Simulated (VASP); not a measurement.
Rb3Ba:

```
CELL_PARAMETERS angstrom
-3.37146 3.37146 7.37135
3.37146 -3.37146 7.37135
3.37146 3.37146 -7.37135
ATOMIC_POSITIONS crystal
Ba 0.00000 0.00000 0.00000
Rb 0.50000 0.50000 0.00000
Rb 0.25000 0.75000 0.50000
Rb 0.75000 0.25000 0.50000
```

```yaml
Program: VASP 6.6.1
Task: relaxation of cell and atoms
Functional: revPBE
Potentials_or_basis: VASP PAW PBE potentials, release 64 (Ba_sv, Rb_sv)
Cutoff: 600 eV
k_mesh: 6 × 6 × 6
Occupations: fermi-dirac, width 0.05 eV
Spin: no spin polarisation
```

At the start: pressure 0.3 GPa; volume 83.79 Å³/atom.

Q: How do energy, volume and symmetry change on relaxing?

A: Over 9 steps the energy falls by 5.7 meV/atom and the volume is 90.34 Å³/atom (+7.8 %); space group I4/mmm (No. 139, to 0.1 Å) before and after.

Step by step:
```csv
step,energy change (eV),largest force (eV/Å),pressure (GPa),volume (Å³)
1,0.0000,0.0000,0.28,335.15
2,-0.0106,0.0000,0.19,342.27
3,-0.0204,0.0000,0.07,354.08
4,-0.0147,0.0000,-0.14,378.53
5,-0.0221,0.0000,0.00,362.07
6,-0.0221,0.0000,0.00,361.52
7,-0.0222,0.0000,0.00,361.51
8,-0.0224,0.0000,0.00,361.46
9,-0.0228,0.0000,0.00,361.34
```

Final structure:
```xyz
4
Lattice="-3.4829 3.4829 7.4468 3.4829 -3.4829 7.4468 3.4829 3.4829 -7.4468" Properties=species:S:1:pos:R:3 pbc="T T T"
Ba    0.0000    0.0000    0.0000
Rb    0.0000    0.0000    7.4468
Rb    3.4829    0.0000    3.7234
Rb    0.0000    3.4829    3.7234
```

Caveat: the PAW data sets were made with another functional, which shifts forces and pressure a little.

Timing: the revPBE cell relaxation behind this (4 atoms in its input) took 38 min of wall time on one MPI rank of Intel Xeon 6975P-C (Granite Rapids). Launch command: `mpirun -np 1 vasp_std > vasp.out`. The host was shared with other jobs.
